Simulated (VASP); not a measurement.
# MgO in VASP: single point with PBE+D3(BJ)

Aim: the single point of MgO with PBE+D3(BJ).

All numbers are computed with VASP 6.6.1; they aren't measurements. Logs are shortened: lines on timing, memory, paths and dates and some standing lists are left out, and cuts for length are marked.

## (1) The cell of the first run

The cell holds a slab with vacuum, 4 atoms: a = 3.295 Å, b = 3.295 Å, c = 17.500 Å, α = 90.00°, β = 90.00°, γ = 120.00°.

## (2) Single point, PBE+D3(BJ) (layers slid over each other)

File INCAR:

```
PREC = Accurate
ENCUT = 520
EDIFF = 1E-6
ISMEAR = 0
SIGMA = 0.05
LREAL = False
LASPH = True
NELM = 120
ALGO = Normal
ISIF = 2
LWAVE = False
LCHARG = False
LDIPOL = True
IDIPOL = 3
DIPOL = 0.5 0.5 0.374
GGA = PE
IVDW = 12
NBANDS = 16
GGA_COMPAT = False
NELMDL = -8
```

File KPOINTS:

```
Automatic mesh
0
Gamma
  9 9 1
```

File POSCAR:

```
MgO
1.0
    3.2945171183      0.0000000000      0.0000000000
   -1.6472585592      2.8531355176      0.0000000000
    0.0000000000      0.0000000000     17.5000000000
Mg O
2 2
Direct
    0.3333333333      0.6666666667      0.2571428571
    0.6666666667      1.3333333333      0.4914285714
    0.6666666667      0.3333333333      0.2571428571
    1.0000000000      1.0000000000      0.4914285714
```

Potentials or basis: VASP PAW PBE potentials, release 64 (Mg, O).

Launch:

```
$ cat potpaw_PBE.64/Mg/POTCAR potpaw_PBE.64/O/POTCAR > POTCAR
$ mpirun -np 1 vasp_std > vasp.out
```

OUTCAR:

```text
PREC = Accurate
   ENCUT = 520
   EDIFF = 1E-6
   ISMEAR = 0
   LREAL = False
   LASPH = True
   NELM = 120
   ISIF = 2
   GGA = PE
   IVDW = 12
   NELMDL = -8
 IVDW          = 12

 ion  position               nearest neighbor table
   1  0.333  0.667  0.257-   3 1.90   3 1.90   3 1.90
   2  0.667  0.333  0.491-   4 1.90   4 1.90   4 1.90
   3  0.667  0.333  0.257-   1 1.90   1 1.90   1 1.90
   4  0.000  0.000  0.491-   2 1.90   2 1.90   2 1.90

  LATTYP: Found a hexagonal cell.
 ALAT       =     3.2945171183
 C/A-ratio  =     5.3118558416

  Lattice vectors:

 A1 = (   3.2945171183,   0.0000000000,   0.0000000000)
 A2 = (  -1.6472585592,   2.8531355176,   0.0000000000)
 A3 = (   0.0000000000,   0.0000000000,  17.5000000000)

Analysis of symmetry for initial positions (statically):
=====================================================================
 Subroutine PRICEL returns:
 Original cell was already a primitive cell.

 Routine SETGRP: Setting up the symmetry group for a
 hexagonal supercell.

 Subroutine GETGRP returns: Found  6 space group operations
 (whereof  6 operations were pure point group operations)
 out of a pool of 24 trial point group operations.

The static configuration has the point symmetry C_3v.

Analysis of symmetry for dynamics (positions and initial velocities):
=====================================================================
 Subroutine PRICEL returns:
 Original cell was already a primitive cell.

 Routine SETGRP: Setting up the symmetry group for a
 hexagonal supercell.

 Subroutine GETGRP returns: Found  6 space group operations
 (whereof  6 operations were pure point group operations)
 out of a pool of 24 trial point group operations.

The dynamic configuration has the point symmetry C_3v.

 Subroutine INISYM returns: Found  6 space group operations
 (whereof  6 operations are pure point group operations),
 and found     1 'primitive' translations

----------------------------------------------------------------------------------------

                                     Primitive cell

  volume of cell :     164.4948

  direct lattice vectors                    reciprocal lattice vectors
     3.294517118  0.000000000  0.000000000     0.303534620  0.175245794  0.000000000
    -1.647258559  2.853135518  0.000000000     0.000000000  0.350491589  0.000000000
     0.000000000  0.000000000 17.500000000     0.000000000  0.000000000  0.057142857

  length of vectors
     3.294517118  3.294517118 17.500000000     0.350491589  0.350491589  0.057142857

  position of ions in fractional coordinates (direct lattice)
     0.333333333  0.666666667  0.257142857
     0.666666667  0.333333333  0.491428571
     0.666666667  0.333333333  0.257142857
     0.000000000  0.000000000  0.491428571

  ion indices of the primitive-cell ions
   primitive index   ion index
                 1           1
                 2           2
                 3           3
                 4           4

----------------------------------------------------------------------------------------

 KPOINTS: Automatic mesh

Automatic generation of k-mesh.
 Grid dimensions read from file:
 generate k-points for:    9    9    1

 Generating k-lattice:

  Cartesian coordinates                     Fractional coordinates (reciprocal lattice)
     0.033726069  0.019471755  0.000000000     0.111111111 -0.000000000  0.000000000
     0.000000000  0.038943510  0.000000000     0.000000000  0.111111111  0.000000000
     0.000000000  0.000000000  0.057142857     0.000000000  0.000000000  1.000000000

  Length of vectors
     0.038943510  0.038943510  0.057142857

  Shift w.r.t. Gamma in fractional coordinates (k-lattice)
     0.000000000  0.000000000  0.000000000

 Subroutine IBZKPT returns following result:
 ===========================================

 Found     12 irreducible k-points:

 Following reciprocal coordinates:
            Coordinates               Weight
  0.000000  0.000000  0.000000      1.000000
  0.111111 -0.000000  0.000000      6.000000
  0.222222 -0.000000  0.000000      6.000000
  0.333333 -0.000000  0.000000      6.000000
  0.444444 -0.000000  0.000000      6.000000
  0.111111  0.111111  0.000000      6.000000
  0.222222  0.111111  0.000000     12.000000
  0.333333  0.111111  0.000000     12.000000
  0.444444  0.111111  0.000000      6.000000
  0.222222  0.222222  0.000000      6.000000
  0.333333  0.222222  0.000000     12.000000
  0.333333  0.333333  0.000000      2.000000
   k-points           NKPTS =     12   k-points in BZ     NKDIM =     12   number of bands    NBANDS=     16
   number of dos      NEDOS =    301   number of ions     NIONS =      4
   total plane-waves  NPLWV = 109760
   dimension x,y,z NGX =    28 NGY =   28 NGZ =  140
   dimension x,y,z NGXF=    56 NGYF=   56 NGZF=  280
   ions per type =               2   2
   NGX,Y,Z   is equivalent  to a cutoff of  14.13, 14.13, 13.30 a.u.
   NGXF,Y,Z  is equivalent  to a cutoff of  28.26, 28.26, 26.60 a.u.
 SYSTEM =  unknown system
   PREC   = accura    normal or accurate (medium, high low for compatibility)
   ISTART =      0    job   : 0-new  1-cont  2-samecut
   ICHARG =      2    charge: 1-file 2-atom 10-const
   ISPIN  =      1    spin polarized calculation?
   LNONCOLLINEAR =      F non collinear calculations
   LSORBIT =      F    spin-orbit coupling
   LASPH  =      T    aspherical Exc in radial PAW
   ENCUT  =  520.0 eV  38.22 Ry    6.18 a.u.   6.13  6.13 32.54*2*pi/ulx,y,z
   NELM   =    120;   NELMIN=  2; NELMDL= -8     # of ELM steps
   EDIFF  = 0.1E-05   stopping-criterion for ELM
   LREAL  =      F    real-space projection
   EDIFFG = 0.1E-04   stopping-criterion for IOM
   NSW    =      0    number of steps for IOM
   IBRION =     -1    ionic relax: 0-MD 1-quasi-New 2-CG
   NFREE  =      0    steps in history (QN), initial steepest desc. (CG)
   ISIF   =      2    stress and relaxation
   ISYM   =      2    0-nonsym 1-usesym 2-fastsym
   POTIM  = 0.5000    time-step for ionic-motion
   TEBEG  =    0.0;   TEEND  =   0.0 temperature during run
   PSTRESS=    0.0 pullay stress
   NELECT =      16.0000    total number of electrons
   NUPDOWN=      -1.0000    fix difference up-down
   EMIN   =  10.00;   EMAX   =-10.00  energy-range for DOS
   EFERMI =   0.00;   METHOD = LEGACY
   ISMEAR =     0;   SIGMA  =   0.05  broadening in eV -4-tet -1-fermi 0-gaus
   EFERMI_NEDOS =   21; number of points for ismear=-14 and -15
   IALGO  =     38    algorithm
   IMIX   =      4    mixing-type and parameters
     AMIX     =   0.40;   BMIX     =  1.00
     AMIX_MAG =   1.60;   BMIX_MAG =  1.00
  volume/ion in A,a.u.               =      41.12       277.52
  Fermi-wavevector in a.u.,A,eV,Ry     =   0.752889  1.422753  7.712344  0.566841
  Thomas-Fermi vector in A             =   1.850203
   LORBIT       =      0    0 simple, 1 ext, 2 COOP (PROOUT), +10 PAW based schemes
   GGA     = PE    functional components
   LHFCALC =     F    Hartree Fock is set to
   AEXX    =    0.0000 exact exchange contribution
   IVDW    =    12    specifies the selected vdW correction
   LEPSILON=     F    determine dielectric tensor
   LRPA    =     F    only Hartree local field effects (RPA)
 non-spin polarized calculation
 Gauss-broadening in eV      SIGMA  =   0.05
  energy-cutoff  :      520.00
  volume of cell :      164.49
 maximum number of plane-waves:      4470
 NGX is ok and might be reduce to    28
   NGX = 13   NGY = 13   NGZ = 65

 dipolmoment           0.000000      0.000000     -0.000006 electrons x Angstroem

 number of electron      15.9999999 magnetization

 dipolmoment           0.000000      0.000000      0.002296 electrons x Angstroem

 Free energy of the ion-electron system (eV)
  ---------------------------------------------------
  ext. energy  EPLUGINS =         0.00000000
  ---------------------------------------------------
  free energy    TOTEN  =       -21.99209453 eV

  energy without entropy =      -21.99209453  energy(sigma->0) =      -21.99209453

 E-fermi :  -3.4352     XC(G=0):  -3.8317

 val. band max:       -3.6460746315   @ k =   0.3333   0.3333   0.0000
 cond. band min:      -0.6480640108   @ k =   0.0000   0.0000   0.0000
 fundamental gap:      2.9980106207
 Fermi energy:        -3.4351652682

 k-point     1 :       0.0000    0.0000    0.0000
  band No.  band energies     occupation
      1     -19.0335      2.00000
      2     -18.9911      2.00000
      3      -4.8701      2.00000
      4      -4.3966      2.00000
      5      -4.0095      2.00000
      6      -4.0095      2.00000
[... 8 lines left out ...]
     15       4.9125      0.00000
     16       7.6549      0.00000

 k-point     2 :       0.1111   -0.0000    0.0000
  band No.  band energies     occupation
      1     -18.9873      2.00000
      2     -18.9451      2.00000
      3      -4.7748      2.00000
      4      -4.3732      2.00000
      5      -4.3160      2.00000
      6      -4.2490      2.00000
[... 8 lines left out ...]
     15       5.1232      0.00000
     16       7.8511      0.00000

 k-point     3 :       0.2222   -0.0000    0.0000
  band No.  band energies     occupation
      1     -18.8679      2.00000
      2     -18.8264      2.00000
      3      -5.0174      2.00000
      4      -4.9543      2.00000
      5      -4.4789      2.00000
      6      -4.1124      2.00000
[... 8 lines left out ...]
     15       5.7195      0.00000
     16       7.8784      0.00000
[... 134 lines left out ...]
 k-point    11 :       0.3333    0.2222    0.0000
  band No.  band energies     occupation
      1     -18.5944      2.00000
      2     -18.5541      2.00000
      3      -5.6765      2.00000
      4      -5.6251      2.00000
      5      -4.8218      2.00000
      6      -4.7799      2.00000
[... 8 lines left out ...]
     15       6.3637      0.00000
     16       6.5772      0.00000

 k-point    12 :       0.3333    0.3333    0.0000
  band No.  band energies     occupation
      1     -18.5699      2.00000
      2     -18.5298      2.00000
      3      -5.3617      2.00000
      4      -5.3397      2.00000
      5      -5.2589      2.00000
      6      -5.2350      2.00000
[... 8 lines left out ...]
     15       5.7288      0.00000
     16       7.1204      0.00000

------------------------ aborting loop because EDIFF is reached ----------------------------------------

 vacuum level on the upper side and lower side of the slab       (xc-potential included)         0.008        -0.032

 Edisp (eV)   -0.42359

 E8    (eV) :    -0.1709

  FORCE on cell =-STRESS in cart. coord.  units (eV):
  Direction    XX          YY          ZZ          XY          YZ          ZX
  --------------------------------------------------------------------------------------
  -------------------------------------------------------------------------------------
  Total      -0.09986    -0.09986    -0.54309     0.00000    -0.00000     0.00000
  in kB      -0.97261    -0.97261    -5.28966     0.00000    -0.00000     0.00000
  external pressure =       -2.41 kB  Pullay stress =        0.00 kB

 VOLUME and BASIS-vectors are now :
 -----------------------------------------------------------------------------
  energy-cutoff  :      520.00
  volume of cell :      164.49
      direct lattice vectors                 reciprocal lattice vectors
     3.294517118  0.000000000  0.000000000     0.303534620  0.175245794  0.000000000
    -1.647258559  2.853135518  0.000000000     0.000000000  0.350491589  0.000000000
     0.000000000  0.000000000 17.500000000     0.000000000  0.000000000  0.057142857

 POSITION                                       TOTAL-FORCE (eV/Angst)
 -----------------------------------------------------------------------------------
     -0.00000      1.90209      4.50000        -0.000000      0.000000      0.108131
      1.64726      0.95105      8.60000        -0.000000     -0.000000     -0.121590
      1.64726      0.95105      4.50000         0.000000      0.000000      0.012420
      0.00000      0.00000      8.60000        -0.000000      0.000000      0.001040
 -----------------------------------------------------------------------------------
    total drift:                               -0.000000      0.000000      0.000486

  FREE ENERGIE OF THE ION-ELECTRON SYSTEM (eV)
  ---------------------------------------------------
  free  energy   TOTEN  =       -22.4156805976 eV

  energy  without entropy=      -22.4156805976  energy(sigma->0) =      -22.41568060

 vacuum level on the upper side and lower side of the slab         1.844         1.841
```

Run time: 81 s. Hardware: 1 thread of Intel Xeon (Emerald Rapids), shared host; peak memory 0.32 GiB.

What came out:

```yaml
Free_energy: -22.4157 eV
Largest_force: 0.122 eV/Å
Band_gap_on_the_k_mesh: 3.00 eV (least direct gap 3.32 eV)
Dispersion_energy_per_atom: -0.106 eV
```

Forces on the atoms (eV/Å):
```
Mg   0.000  0.000  0.108
Mg   0.000  0.000 -0.122
O    0.000  0.000  0.012
O    0.000  0.000  0.001
```

Caveat: the cell differs from its parent crystal (layers slid over each other).
